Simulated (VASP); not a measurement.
Crystal: Nb.

```xyz
1
Lattice="-1.6640 1.6640 1.6640 1.6640 -1.6640 1.6640 1.6640 1.6640 -1.6640" Properties=species:S:1:pos:R:3 pbc="T T T"
Nb    0.0000    0.0000    0.0000
```

- Program: VASP 6.6.1
- Task: relaxation of volume and atoms at fixed shape
- Functional: PBEsol
- Potentials or basis: VASP PAW PBE potentials, release 64 (Nb_sv)
- Cutoff: 500 eV
- k mesh: 9 × 9 × 9
- Occupations: fermi-dirac, width 0.05 eV
- Spin: no spin polarisation

At the start: pressure -9.1 GPa; volume 18.43 Å³/atom.

Task: Where does the relaxation end?

Result: Over 4 steps the energy falls by 28.8 meV/atom and the volume is 17.46 Å³/atom (-5.3 %); space group Im-3m (No. 229, to 0.1 Å) before and after.

Step by step:
```csv
step,energy change (eV),largest force (eV/Å),pressure (GPa),volume (Å³)
1,0.0000,0.0000,-9.06,18.43
2,0.0795,0.0000,22.71,15.79
3,-0.0287,0.0000,-0.29,17.48
4,-0.0288,0.0000,-0.03,17.46
```

Final structure:
```yaml
crystal:
  lattice:
    - [-1.63416, 1.63416, 1.63416]
    - [1.63416, -1.63416, 1.63416]
    - [1.63416, 1.63416, -1.63416]
  atoms:
    - { symbol: Nb, position: [0.00000, 0.00000, 0.00000] }
```

Caveat: the PAW data sets were made with another functional, which shifts forces and pressure a little.

Timing: the PBEsol cell relaxation behind this took 22 s (wall time) on one MPI rank of Intel Xeon 8481C. The command was `mpirun -np 1 vasp_std > vasp.out`. The host was shared with other jobs, which can slow a run.
